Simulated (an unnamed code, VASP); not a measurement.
# One calculation of LiEu2CrCl6, two programs

INCAR

```
  ALGO = Normal
  EDIFF = 1E-6
  ENCUT = 520
  GGA = PE
  ISIF = 2
  ISMEAR = -1
  ISPIN = 2
  LASPH = T
  LCHARG = F
  LMAXMIX = 6
  LORBIT = 11
  LREAL = F
  LWAVE = F
  MAGMOM = 7 -7 0 3 0 0 0 0 0 0
  NBANDS = 60
  NELM = 150
  PREC = Accurate
  SIGMA = 0.1
```

The input KPOINTS:

```
k-points
0
Gamma
  4 4 4
```

The input POSCAR:

```
LiEu2CrCl6
1.0
    0.0000000000      4.8654998900      4.8654998900
    4.8654998900      0.0000000000      4.8654998900
    4.8654998900      4.8654998900      0.0000000000
Eu Li Cr Cl
2 1 1 6
Direct
    0.2500000000      0.2500000000      0.2500000000
    0.7500000000      0.7500000000      0.7500000000
    0.5000000000      0.5000000000      0.5000000000
    0.0000000000      0.0000000000      0.0000000000
    0.2313500000      0.7686500000      0.7686500000
    0.7686500000      0.2313500000      0.7686500000
    0.7686500000      0.2313500000      0.2313500000
    0.2313500000      0.7686500000      0.2313500000
    0.7686500000      0.7686500000      0.2313500000
    0.2313500000      0.2313500000      0.7686500000
```

Input for the unnamed code:

```yaml
crystal:
  lattice:
    - [0.0, 4.86549989, 4.86549989]
    - [4.86549989, 0.0, 4.86549989]
    - [4.86549989, 4.86549989, 0.0]
  atoms:
    - { symbol: Eu, position: [0.25, 0.25, 0.25], spin: 7.0 }
    - { symbol: Eu, position: [0.75, 0.75, 0.75], spin: -7.0 }
    - { symbol: Li, position: [0.5, 0.5, 0.5] }
    - { symbol: Cr, position: [0.0, 0.0, 0.0], spin: 3.0 }
    - { symbol: Cl, position: [0.23135, 0.76865, 0.76865] }
    - { symbol: Cl, position: [0.76865, 0.23135, 0.76865] }
    - { symbol: Cl, position: [0.76865, 0.23135, 0.23135] }
    - { symbol: Cl, position: [0.23135, 0.76865, 0.23135] }
    - { symbol: Cl, position: [0.76865, 0.76865, 0.23135] }
    - { symbol: Cl, position: [0.23135, 0.23135, 0.76865] }
kpoints:
  mp_grid: { grid: [4, 4, 4], shift: [0, 0, 0] }
magnetization:
  spin_polarized: true
scf:
  occupations: { method: fermi_dirac }
  lower_state_search: "off"
  max_iter: 200
hamiltonian:
  pseudopotentials: { kind: paw }
  xc: pbe
basis:
  ecutwfc: 420
  fft_grid_basis: typed
output:
  forces: true
  stress: true
  eigenvalues: true
  bader: true
  populations: true
  elf: true
  write_potential: true
  volumetric_format: npy
  dos:
    e_range: [-12, 8]
    de: 0.05
    projected: { site_lists: { Cl: [Cl], Cr: [Cr], Eu: [Eu], Li: [Li] } }
checkpoint:
  read: saved_state
```

Alike in both runs: task single point; functional PBE; k mesh 4 × 4 × 4; collinear spin.

```csv
,VASP,unnamed code
version,VASP 6.6.1,unnamed code
potentials or method,"VASP PAW PBE potentials, release 64 (Eu, Li_sv, Cr_pv, Cl), cutoff 520 eV",PAW plane waves
occupations,"fermi-dirac, width 0.1 eV",fermi-dirac
valence electrons in the cell,91,93
```

VASP gave:

* rms of the force components (eV/Å): 0.712
* net moment per atom (μB): 0.13
* size of the moment on the site where the two differ most (μB): 6.76

Task: Estimate the unnamed code's values.

Result: rms of the force components (eV/Å): 0.707; net moment per atom (μB): 0.13; size of the moment on the site where the two differ most (μB): 7.03.

Site moments also hang on the region over which each program counts them. Atom by atom the forces differ by 0.006 eV/Å (rms over components). VASP's potentials hold 91 valence electrons a cell and the unnamed code's 93, so a difference there can come from the potentials and not from the codes. The unnamed code's warnings: stability check not made.

Neither program's run includes spin-orbit coupling. Noted on VASP's run: the cutoff is under 1.25 times that of the potentials, so the pressure is a little rough.
